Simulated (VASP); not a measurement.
Write the native input for VASP 6.6.1 that does the following.

```
Task                               : single point
Functional                         : HSE06
Potentials or basis                : VASP PAW PBE potentials, release 64 (Sr_sv, O)
Cutoff                             : 520 eV
k mesh                             : 6 × 6 × 2
Occupations                        : gaussian, width 0.01 eV
Spin                               : no spin polarisation
Dipole correction                  : no
Grid for exact exchange (PRECFOCK) : Normal
Further INCAR settings             : ALGO = Normal; EDIFF = 1e-06; NBANDS = 24
Share of exact exchange            : 0.25
Screening parameter                : 0.2079 1/Å
```

The system is SrO.

```
Sr O
1.0
     4.27002    0.00000    0.00000
    -2.13501    3.69795    0.00000
     0.00000    0.00000    5.14447
Sr O
2 2
Cartesian
  0.0000 2.4653 4.8229
  2.1350 1.2326 2.2507
  0.0000 2.4653 2.2507
  2.1350 1.2326 4.8229
```

One way to write it, as run:

POSCAR

```
SrO
1.0
    4.2700192687      0.0000000000      0.0000000000
   -2.1350096344      3.6979451613      0.0000000000
    0.0000000000      0.0000000000      5.1444717958
Sr O
2 2
Direct
    0.3333333333      0.6666666667      0.9375000000
    0.6666666667      0.3333333333      0.4375000000
    0.3333333333      0.6666666667      0.4375000000
    0.6666666667      0.3333333333      0.9375000000
```

INCAR.step1

```
SYSTEM = SrO
PREC = Accurate ; ENCUT = 520
EDIFF = 1E-5 ; ISMEAR = 0
SIGMA = 0.01 ; LREAL = .False.
LASPH = .True. ; NELM = 100
ALGO = Normal ; ISIF = 2
LWAVE = .True. ; LCHARG = .False.
NBANDS = 24 ; GGA = PE
```

INCAR.step2

```
SYSTEM = SrO
PREC = Accurate ; ENCUT = 520
EDIFF = 1E-6 ; ISMEAR = 0
SIGMA = 0.01 ; LREAL = .False.
LASPH = .True. ; NELM = 100
ALGO = Normal ; ISIF = 2
LWAVE = .False. ; LCHARG = .False.
GGA = PE ; LHFCALC = .True.
HFSCREEN = 0.2079 ; PRECFOCK = Normal
NBANDS = 24 ; ISTART = 1
```

KPOINTS

```
Automatic mesh
0
Gamma
  6 6 2
  0 0 0
```

Potentials or basis: VASP PAW PBE potentials, release 64 (Sr_sv, O).

Run with:

```console
$ cat potpaw_PBE.64/Sr_sv/POTCAR potpaw_PBE.64/O/POTCAR > POTCAR
$ cp INCAR.step1 INCAR
$ mpirun -np 1 vasp_std > vasp.out
$ cp INCAR.step2 INCAR
$ mpirun -np 1 vasp_std > vasp.out
```

It gave:

- Pressure: 0.4 GPa
- Band gap on the k mesh: 3.99 eV

Caveat: the k points lie up to 0.61 Å⁻¹ apart; the PAW data sets were made with another functional, which shifts forces and pressure a little.

Run time: 86 min on 1 thread of Oxide Virtual Turin-like Processor, with other jobs on the host, peak memory 0.3 GiB.
